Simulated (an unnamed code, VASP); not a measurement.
## AlCo: VASP beside the unnamed code

Contents of INCAR:

```
SYSTEM = AlCo
  PREC = Accurate
  ENCUT = 600
  EDIFF = 1E-6
  ISMEAR = 0
  SIGMA = 0.1
  LREAL = .False.
  LASPH = .True.
  NELM = 200
  ALGO = Normal
  ISIF = 2
  LWAVE = .False.
  LCHARG = .True.
  ISPIN = 2
  MAGMOM = 0 3
  LORBIT = 11
  LMAXMIX = 4
  GGA = PE
  LELF = .True.
  LVHAR = .True.
  NBANDS = 17
  GGA_COMPAT = .False.
```

The input KPOINTS:

```
regular mesh
0
Gamma
  6 6 6
  0 0 0
```

The input POSCAR:

```
AlCo
1.0
    2.8715044766      0.0000000000      0.0000000000
    0.0000000000      2.8715044766      0.0000000000
    0.0000000000      0.0000000000      2.8715044766
Al Co
1 1
Direct
    0.0000000000      0.0000000000      0.0000000000
    0.5000000000      0.5000000000      0.5000000000
```

Input for the unnamed code:

```yaml
crystal:
  lattice:
    - [2.8715044766, 0.0, 0.0]
    - [0.0, 2.8715044766, 0.0]
    - [0.0, 0.0, 2.8715044766]
  atoms:
    - { symbol: Al, position: [0.0, 0.0, 0.0] }
    - { symbol: Co, position: [0.5, 0.5, 0.5], spin: 3.0 }
basis:
  ecutwfc: 420
kpoints:
  mp_grid: { grid: [6, 6, 6] }
hamiltonian:
  xc: pbe
scf:
  occupations: { method: gaussian, width: 0.1 }
  lower_state_search: "off"
output:
  forces: true
  stress: true
  eigenvalues: true
  populations: true
magnetization:
  spin_polarized: true
```

Alike in both runs: task single point; functional PBE; k mesh 6 × 6 × 6; occupations gaussian, width 0.1 eV; collinear spin.

|  | VASP | unnamed code |
| --- | --- | --- |
| version | VASP 6.6.1 | unnamed code |
| potentials or method | VASP PAW PBE potentials, release 64 (Al, Co), cutoff 600 eV | scalar-relativistic, plane waves, PAW |
| valence electrons in the cell | 12 | 20 |

|  | VASP | unnamed code | unnamed code less VASP |
| --- | --- | --- | --- |
| gap on the k mesh at the Fermi level (eV) | none | none | - |
| pressure (GPa) | -2.9 | -2.8 | +0.11 |
| net moment per atom (μB) | 0.12 | 0.12 | +0.001 |
| size of the moment on the site where the two differ most (μB) | 0.29 | 0.30 | +0.011 |

Site moments also hang on the region over which each program counts them. A gap of «none» marks a metal or a gap that the smearing closes. With one functional, cell and mesh, what is left measures potentials, basis and numerics. VASP's potentials hold 12 valence electrons a cell and the unnamed code's 20, so a difference there can come from the potentials and not from the codes. The unnamed code's warnings: seeded moment not kept.

The k mesh is coarse, so the values compare programs but aren't converged.
